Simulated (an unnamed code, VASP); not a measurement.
ZnO: VASP beside the unnamed code

Contents of INCAR:

```
PREC     = Accurate       # precision mode
ENCUT    = 520            # plane-wave cutoff, eV
EDIFF    = 1E-6           # SCF threshold, eV
ISMEAR   = 0              # smearing method
SIGMA    = 0.05           # smearing width, eV
LREAL    = F              # projectors in reciprocal space
LASPH    = T              # aspherical terms in the spheres
NELM     = 120            # most SCF steps
ALGO     = Normal         # electronic algorithm
ISIF     = 2              # what is computed and relaxed
LWAVE    = F              # write WAVECAR
LCHARG   = F              # write CHGCAR
LDIPOL   = T            
IDIPOL   = 3            
DIPOL    = 0.5 0.5 0.377
GGA      = PE             # functional
IVDW     = 12             # dispersion correction
NBANDS   = 26             # bands
GGA_COMPAT= F            
NELMDL   = -8
```

Contents of KPOINTS:

```
Automatic mesh
0
Gamma
  9 9 1
```

Contents of POSCAR:

```
ZnO
1.0
    3.2718507653      0.0000000000      0.0000000000
   -1.6359253827      2.8335058801      0.0000000000
    0.0000000000      0.0000000000     17.5000000000
Zn O
2 2
Direct
    0.3333333333      0.6666666667      0.2571428571
    0.6666666667      0.8333333333      0.4971428571
    0.6666666667      0.3333333333      0.2571428571
    0.3333333333      1.1666666667      0.4971428571
```

Input for the unnamed code:

```yaml
crystal:
  lattice:
    - [3.2718507653, 0.0, 0.0]
    - [-1.6359253827, 2.8335058801, 0.0]
    - [0.0, 0.0, 17.5]
  atoms:
    - { symbol: Zn, position: [0.3333333333, 0.6666666667, 0.2571428571] }
    - { symbol: O, position: [0.6666666667, 0.3333333333, 0.2571428571] }
    - { symbol: Zn, position: [0.6666666667, 0.8333333333, 0.4971428571] }
    - { symbol: O, position: [0.3333333333, 1.1666666667, 0.4971428571] }
basis:
  ecutwfc: 420
kpoints:
  mp_grid: { grid: [9, 9, 1] }
hamiltonian:
  xc: pbe
  pseudopotentials: { kind: paw, paw: { folder: soft_1 } }
  dispersion: d3bj
scf:
  occupations: { method: gaussian, width: 0.05 }
output:
  forces: true
  eigenvalues: true
efield:
  axis: 3
  dipole_correction: true
  ramp_width: 0.04
```

Alike in both runs: task single point; functional PBE; dispersion D3(BJ); k mesh 9 × 9 × 1; occupations gaussian, width 0.05 eV; no spin polarisation.

```csv
,VASP,unnamed code
version,VASP 6.6.1,unnamed code
potentials or method,"VASP PAW PBE potentials, release 64 (Zn, O), cutoff 520 eV","scalar-relativistic, plane waves, PAW"
valence electrons in the cell,36,36
```

The unnamed code gave:

| Property | Result |
| --- | --- |
| gap on the k mesh at the Fermi level (eV) | 1.34 |
| least direct gap on the mesh (eV) | 1.34 |
| rms of the force components (eV/Å) | 0.026 |

**Question.** Estimate VASP's values.

**Answer.** gap on the k mesh at the Fermi level (eV): 1.35; least direct gap on the mesh (eV): 1.35; rms of the force components (eV/Å): 0.027.

How long it took:

|  | VASP | unnamed code |
| --- | --- | --- |
| wall time | not given | 5.8 s |
| run on | 1 core | 1 thread |
| processor | Intel Xeon 8259CL | Intel Xeon 6975P-C (Granite Rapids) |
| launch command | `mpirun -np 1 vasp_std > vasp.out` | `dft run input.yaml --threads 1 --pin off --max-ram 3072MiB --backend cpu --events-out ev --progress --plain --runs-dir out` |

Each time is that of a single run on a shared host, so it is rough. A run may also have computed things that aren't shown. The unnamed code was a development build. These times show the scale of the cost.
